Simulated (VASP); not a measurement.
# AlInAs2 (P-4m2) in VASP: G0W0 quasiparticle levels with PBE

Aim: the G0W0 quasiparticle levels of AlInAs2 with PBE.

Program: VASP 6.6.1. These are calculated values, not measurements. Logs are shortened: lines on timing, memory, paths and dates and some standing lists are left out, and cuts for length are marked.

## 1. The cell of the first run

The structure is tetragonal, space group P-4m2 (No. 115). The conventional cell has a = 4.161 Å, b = 4.161 Å, c = 5.889 Å, α = 90.00°, β = 90.00°, γ = 90.00°. Al (site symmetry -4m2) has 4 As at 2.48 Å within 3.3 Å. Within 3.3 Å of As (site symmetry 2mm) lie 2 Al at 2.48 Å and 2 In at 2.62 Å. In (site symmetry -4m2) has 4 As at 2.62 Å within 3.5 Å.

## 2. G0W0 quasiparticle levels, PBE

File POSCAR:

```
AlInAs2
1.0
    4.1607941820      0.0000000000      0.0000000000
    0.0000000000      4.1607941820      0.0000000000
    0.0000000000      0.0000000000      5.8893366359
Al As In
1 2 1
Direct
    0.0000000000      0.0000000000      0.0000000000
    0.0000000000      0.5000000000      0.2285316919
    0.5000000000      0.0000000000      0.7714683081
    0.5000000000      0.5000000000      0.5000000000
```

File INCAR.step1:

```
SYSTEM = AlInAs2
PREC = Accurate
ENCUT = 500
EDIFF = 1E-8
ISMEAR = 0
SIGMA = 0.01
LREAL = .FALSE.
LASPH = .TRUE.
NELM = 100
ALGO = Normal
LWAVE = .TRUE.
LCHARG = .FALSE.
GGA = PE
```

File INCAR.step2:

```
SYSTEM = AlInAs2
PREC = Accurate
ENCUT = 500
EDIFF = 1E-8
ISMEAR = 0
SIGMA = 0.01
LREAL = .FALSE.
LASPH = .TRUE.
NELM = 1
ALGO = Exact
LWAVE = .TRUE.
LCHARG = .FALSE.
GGA = PE
NBANDS = 317
LOPTICS = .TRUE.
ISTART = 1
```

File INCAR.step3:

```
SYSTEM = AlInAs2
PREC = Accurate
ENCUT = 500
EDIFF = 1E-8
ISMEAR = 0
SIGMA = 0.01
LREAL = .FALSE.
LASPH = .TRUE.
ALGO = EVGW0
LWAVE = .FALSE.
LCHARG = .FALSE.
GGA = PE
NELMGW = 1
NBANDS = 317
ENCUTGW = 120.0
NOMEGA = 96
PRECFOCK = Fast
ISTART = 1
NBANDSGW = 21
OMEGAMAX = 30
```

File KPOINTS:

```
Automatic mesh
0
G
  4 4 2
  0 0 0
```

Potentials or basis: VASP PAW PBE potentials, release 64 (Al_GW, As_GW, In_d_GW).

Command:

```console
$ cat potpaw_PBE.64/Al_GW/POTCAR potpaw_PBE.64/As_GW/POTCAR potpaw_PBE.64/In_d_GW/POTCAR > POTCAR
$ cp INCAR.step1 INCAR
$ mpirun -np 1 vasp_std > vasp.out
$ cp INCAR.step2 INCAR
$ mpirun -np 1 vasp_std > vasp.out
$ cp INCAR.step3 INCAR
$ mpirun -np 1 vasp_std > vasp.out
```

OUTCAR:

```text
SYSTEM = AlInAs2
   PREC = Accurate
   ENCUT = 500
   EDIFF = 1E-8
   ISMEAR = 0
   LREAL = .FALSE.
   LASPH = .TRUE.
   GGA = PE
   NELMGW = 1
   ENCUTGW = 120.0
   PRECFOCK = Fast
   ISTART = 1

 ion  position               nearest neighbor table
   1  0.000  0.000  0.000-   2 2.48   3 2.48   2 2.48   3 2.48
   2  0.000  0.500  0.229-   1 2.48   1 2.48   4 2.62   4 2.62
   3  0.500  0.000  0.771-   1 2.48   1 2.48   4 2.62   4 2.62
   4  0.500  0.500  0.500-   2 2.62   3 2.62   3 2.62   2 2.62

  LATTYP: Found a simple tetragonal cell.
 ALAT       =     4.1607941820
 C/A-ratio  =     1.4154357025

  Lattice vectors:

 A1 = (   4.1607941820,   0.0000000000,   0.0000000000)
 A2 = (   0.0000000000,   4.1607941820,   0.0000000000)
 A3 = (   0.0000000000,   0.0000000000,   5.8893366359)

Analysis of symmetry for initial positions (statically):
=====================================================================
 Subroutine PRICEL returns:
 Original cell was already a primitive cell.

 Routine SETGRP: Setting up the symmetry group for a
 simple tetragonal supercell.

 Subroutine GETGRP returns: Found  8 space group operations
 (whereof  8 operations were pure point group operations)
 out of a pool of 16 trial point group operations.

The static configuration has the point symmetry D_2d.

Analysis of symmetry for dynamics (positions and initial velocities):
=====================================================================
 Subroutine PRICEL returns:
 Original cell was already a primitive cell.

 Routine SETGRP: Setting up the symmetry group for a
 simple tetragonal supercell.

 Subroutine GETGRP returns: Found  8 space group operations
 (whereof  8 operations were pure point group operations)
 out of a pool of 16 trial point group operations.

The dynamic configuration has the point symmetry D_2d.

 Subroutine INISYM returns: Found  8 space group operations
 (whereof  8 operations are pure point group operations),
 and found     1 'primitive' translations

----------------------------------------------------------------------------------------

                                     Primitive cell

  volume of cell :     101.9574

  direct lattice vectors                    reciprocal lattice vectors
     4.160794182  0.000000000  0.000000000     0.240338733  0.000000000  0.000000000
     0.000000000  4.160794182  0.000000000     0.000000000  0.240338733  0.000000000
     0.000000000  0.000000000  5.889336636     0.000000000  0.000000000  0.169798411

  length of vectors
     4.160794182  4.160794182  5.889336636     0.240338733  0.240338733  0.169798411

  position of ions in fractional coordinates (direct lattice)
     0.000000000  0.000000000  0.000000000
     0.000000000  0.500000000  0.228531692
     0.500000000  0.000000000  0.771468308
     0.500000000  0.500000000  0.500000000

  ion indices of the primitive-cell ions
   primitive index   ion index
                 1           1
                 2           2
                 3           3
                 4           4

----------------------------------------------------------------------------------------

 KPOINTS: Automatic mesh

Automatic generation of k-mesh.
 Grid dimensions read from file:
 generate k-points for:    4    4    2

 Generating k-lattice:

  Cartesian coordinates                     Fractional coordinates (reciprocal lattice)
     0.060084683  0.000000000  0.000000000     0.250000000  0.000000000  0.000000000
     0.000000000  0.060084683  0.000000000     0.000000000  0.250000000  0.000000000
     0.000000000  0.000000000  0.084899205     0.000000000  0.000000000  0.500000000

  Length of vectors
     0.060084683  0.060084683  0.084899205

  Shift w.r.t. Gamma in fractional coordinates (k-lattice)
     0.000000000  0.000000000  0.000000000

 Subroutine IBZKPT returns following result:
 ===========================================

 Found     12 irreducible k-points:

 Following reciprocal coordinates:
            Coordinates               Weight
  0.000000  0.000000  0.000000      1.000000
  0.250000  0.000000  0.000000      4.000000
  0.500000  0.000000  0.000000      2.000000
  0.250000  0.250000  0.000000      4.000000
  0.500000  0.250000  0.000000      4.000000
  0.500000  0.500000  0.000000      1.000000
  0.000000  0.000000  0.500000      1.000000
  0.250000  0.000000  0.500000      4.000000
  0.500000  0.000000  0.500000      2.000000
  0.250000  0.250000  0.500000      4.000000
  0.500000  0.250000  0.500000      4.000000
  0.500000  0.500000  0.500000      1.000000
   k-points           NKPTS =     12   k-points in BZ     NKDIM =     32   number of bands    NBANDS=    317
   number of dos      NEDOS =    301   number of ions     NIONS =      4
   total plane-waves  NPLWV =  43200
   dimension x,y,z NGX =    30 NGY =   30 NGZ =   48
   dimension x,y,z NGXF=    60 NGYF=   60 NGZF=   96
   ions per type =               1   2   1
   NGX,Y,Z   is equivalent  to a cutoff of  11.99, 11.99, 13.55 a.u.
   NGXF,Y,Z  is equivalent  to a cutoff of  23.97, 23.97, 27.10 a.u.
 SYSTEM =  AlInAs2
   PREC   = accura    normal or accurate (medium, high low for compatibility)
   ISTART =      1    job   : 0-new  1-cont  2-samecut
   ICHARG =      0    charge: 1-file 2-atom 10-const
   ISPIN  =      1    spin polarized calculation?
   LNONCOLLINEAR =      F non collinear calculations
   LSORBIT =      F    spin-orbit coupling
   LASPH  =      T    aspherical Exc in radial PAW
   ENCUT  =  500.0 eV  36.75 Ry    6.06 a.u.   7.59  7.59 10.74*2*pi/ulx,y,z
   NELM   =     60;   NELMIN=  2; NELMDL=  0     # of ELM steps
   EDIFF  = 0.1E-07   stopping-criterion for ELM
   LREAL  =      F    real-space projection
   EDIFFG = 0.1E-06   stopping-criterion for IOM
   NSW    =      0    number of steps for IOM
   IBRION =     -1    ionic relax: 0-MD 1-quasi-New 2-CG
   NFREE  =      0    steps in history (QN), initial steepest desc. (CG)
   ISIF   =      0    stress and relaxation
   ISYM   =      3    0-nonsym 1-usesym 2-fastsym
   POTIM  = 0.5000    time-step for ionic-motion
   TEBEG  =    0.0;   TEEND  =   0.0 temperature during run
   PSTRESS=    0.0 pullay stress
   NELECT =      26.0000    total number of electrons
   NUPDOWN=      -1.0000    fix difference up-down
   EMIN   =  10.00;   EMAX   =-10.00  energy-range for DOS
   EFERMI =   0.00;   METHOD = LEGACY
   ISMEAR =     0;   SIGMA  =   0.01  broadening in eV -4-tet -1-fermi 0-gaus
   EFERMI_NEDOS =   21; number of points for ismear=-14 and -15
   IALGO  =     38    algorithm
   IMIX   =      4    mixing-type and parameters
     AMIX     =   0.40;   BMIX     =  1.00
     AMIX_MAG =   1.60;   BMIX_MAG =  1.00
  volume/ion in A,a.u.               =      25.49       172.01
  Fermi-wavevector in a.u.,A,eV,Ry     =   1.038149  1.961817 14.663723  1.077753
  Thomas-Fermi vector in A             =   2.172620
   LORBIT       =      0    0 simple, 1 ext, 2 COOP (PROOUT), +10 PAW based schemes
   GGA     = PE    functional components
   LHFCALC =     T    Hartree Fock is set to
   PRECFOCK=fast      Normal, Fast or Accurate (Low or Medium for compatibility)
   ENCUT4O =  -1.0   cutoff for four orbital integrals eV
   NKREDX  =     1    reduce k-point grid by
   NKREDY  =     1    reduce k-point grid by
   NKREDZ  =     1    reduce k-point grid by
   AEXX    =    1.0000 exact exchange contribution
   HFSCREEN=    0.0000 screening length (either q_TF or 0.3 A-1)
   HFSCREENC=   0.0000 screening length for correlation (either q_TF or 0.3 A-1)
   ENCUTFOCK=  -1.0 apply spherical cutoff to Coloumb kernel
   IVDW    =     0    specifies the selected vdW correction
   LEPSILON=     F    determine dielectric tensor
   LRPA    =     F    only Hartree local field effects (RPA)
   LRPAFORCE           =     F    calculate RPA forces
   ENCUTGW             = 120.0    cutoff for response function in eV
   ENCUTGWSOFT         =  96.0    soft cutoff for Coulomb kernel in GW response function in eV
   ENCUTLF             =  -1.0    cutoff for local field effects
   NELMGW              =     1    number of iterations in solving QP/BSE equation
   NELMHF              =     1    number of iterations in the inner HF iteration
   NKREDLFX            =     1    NKREDLFY  =   1   NKREDLFZ  =   1
 non-spin polarized calculation
 Gauss-broadening in eV      SIGMA  =   0.01
  energy-cutoff  :      500.00
  volume of cell :      101.96
 maximum number of plane-waves:      2616
  NGX = 18; NGY = 18; NGZ = 28
   NGX = 15   NGY = 15   NGZ = 21
 maximum number of plane-waves:       319
 NGX is ok and might be reduce to    18

 QP shifts <psi_nk| G(iteration)W_0 |psi_nk>: iteration 1
 for sc-GW calculations column KS-energies equals QP-energies in previous step
 and V_xc(KS)=  KS-energies - (<T + V_ion + V_H > + <T+V_H+V_ion>^1  + <V_x>^1)

 k-point   1 :       0.0000    0.0000    0.0000
  band No.  KS-energies  QP-energies   sigma(KS)   V_xc(KS)     V^pw_x(r,r')   Z            occupation Imag(sigma)

      1     -10.9433     -12.8208     -19.1947     -16.4453     -25.1453       0.6829       2.0000       0.2829
      2     -10.8075     -12.7654     -19.4986     -16.6659     -25.3921       0.6912       2.0000       0.2623
      3     -10.8075     -12.7654     -19.4986     -16.6659     -25.3921       0.6912       2.0000       0.2623
      4     -10.7453     -12.6998     -19.4925     -16.6455     -25.3222       0.6865       2.0000       0.2097
      5     -10.7213     -12.6945     -19.5629     -16.7085     -25.3798       0.6913       2.0000       0.2040
      6      -8.4149      -8.7418     -11.5105     -10.9865     -17.7859       0.6238       2.0000       1.0370
[... 13 lines left out ...]
     20      11.4206      11.2915      -7.8048      -7.6322      -2.5204       0.7480       0.0000      -0.3129
     21      12.2667      12.2765      -9.0179      -9.0312      -3.7317       0.7348       0.0000      -0.3358

 k-point   2 :       0.2500    0.0000    0.0000
  band No.  KS-energies  QP-energies   sigma(KS)   V_xc(KS)     V^pw_x(r,r')   Z            occupation Imag(sigma)

      1     -10.9254     -12.7998     -19.1987     -16.4571     -25.1579       0.6837       2.0000       0.2861
      2     -10.8448     -12.7724     -19.3821     -16.5826     -25.2957       0.6886       2.0000       0.2678
      3     -10.8058     -12.7669     -19.5020     -16.6687     -25.3952       0.6922       2.0000       0.2622
      4     -10.7363     -12.6926     -19.5042     -16.6587     -25.3363       0.6875       2.0000       0.2098
      5     -10.7303     -12.7003     -19.5475     -16.6943     -25.3658       0.6904       2.0000       0.2056
      6      -8.0157      -8.3597     -11.7055     -11.1651     -17.8074       0.6366       2.0000       0.9995
[... 13 lines left out ...]
     20      10.5256      10.5178      -8.8047      -8.7940      -3.6848       0.7348       0.0000      -0.2768
     21      11.0730      11.1826      -9.3705      -9.5220      -3.8315       0.7231       0.0000      -0.3545

 k-point   3 :       0.5000    0.0000    0.0000
  band No.  KS-energies  QP-energies   sigma(KS)   V_xc(KS)     V^pw_x(r,r')   Z            occupation Imag(sigma)

      1     -10.9232     -12.7824     -19.1595     -16.4371     -25.1406       0.6829       2.0000       0.2923
      2     -10.8654     -12.7802     -19.3324     -16.5458     -25.2462       0.6872       2.0000       0.2681
      3     -10.8041     -12.7671     -19.5053     -16.6716     -25.3982       0.6927       2.0000       0.2617
      4     -10.7394     -12.7045     -19.5315     -16.6801     -25.3515       0.6892       2.0000       0.2071
      5     -10.7254     -12.6859     -19.5167     -16.6740     -25.3524       0.6897       2.0000       0.2104
      6      -7.1406      -7.4697     -12.1337     -11.6332     -17.8459       0.6577       2.0000       0.8696
[... 13 lines left out ...]
     20       9.2856       9.3097      -9.3341      -9.3667      -4.5420       0.7388       0.0000      -0.2168
     21       9.4550       9.5287      -9.1863      -9.2867      -4.3466       0.7333       0.0000      -0.2135
[... 179 lines left out ...]
      1     -10.9234     -12.7837     -19.1582     -16.4351     -25.1391       0.6832       2.0000       0.2942
      2     -10.8846     -12.7725     -19.2655     -16.5114     -25.2190       0.6855       2.0000       0.2839
      3     -10.7895     -12.7522     -19.5246     -16.6843     -25.3966       0.6910       2.0000       0.2490
      4     -10.7509     -12.7088     -19.5073     -16.6590     -25.3297       0.6874       2.0000       0.2089
      5     -10.7183     -12.6879     -19.5380     -16.6910     -25.3710       0.6918       2.0000       0.2093
      6      -6.7816      -7.1003     -12.3292     -11.8478     -17.9157       0.6622       2.0000       0.8280
[... 13 lines left out ...]
     20      10.4448      10.4960      -9.3367      -9.4071      -4.2214       0.7268       0.0000      -0.2767
     21      11.0548      11.1597      -9.8765     -10.0202      -4.5016       0.7299       0.0000      -0.3268

 k-point  12 :       0.5000    0.5000    0.5000
  band No.  KS-energies  QP-energies   sigma(KS)   V_xc(KS)     V^pw_x(r,r')   Z            occupation Imag(sigma)

      1     -10.9165     -12.7838     -19.1879     -16.4583     -25.1637       0.6841       2.0000       0.2893
      2     -10.9165     -12.7838     -19.1879     -16.4583     -25.1637       0.6841       2.0000       0.2893
      3     -10.7616     -12.7202     -19.5260     -16.6821     -25.3716       0.6887       2.0000       0.2286
      4     -10.7616     -12.7202     -19.5260     -16.6821     -25.3716       0.6887       2.0000       0.2286
      5     -10.7134     -12.6834     -19.5431     -16.6965     -25.3772       0.6921       2.0000       0.2091
      6      -6.4321      -6.7383     -12.5070     -12.0467     -17.9833       0.6652       2.0000       0.7878
[... 13 lines left out ...]
     20       9.2874       9.2277      -9.0609      -8.9809      -4.3485       0.7466       0.0000      -0.1997
     21       9.5167       9.3718      -8.2407      -8.0476      -3.6866       0.7501       0.0000      -0.1822
```

It took 41 min on 1 thread of Intel Xeon Platinum 8375C at 2.90GHz (Ice Lake), shared host; peak memory 2 GiB.

Results:

- Quasiparticle gap: 1.37 eV
- Least direct quasiparticle gap: 1.37 eV
- Band gap of the starting levels on the mesh: 0.67 eV
- Least direct gap of the starting levels on the mesh: 0.67 eV

Caveat: the k points lie up to 0.53 Å⁻¹ apart; bands, screening cutoff and mesh are small and nothing is extrapolated, so the quasiparticle values aren't converged; spin-orbit coupling is left out, which moves the levels of the heavy elements.
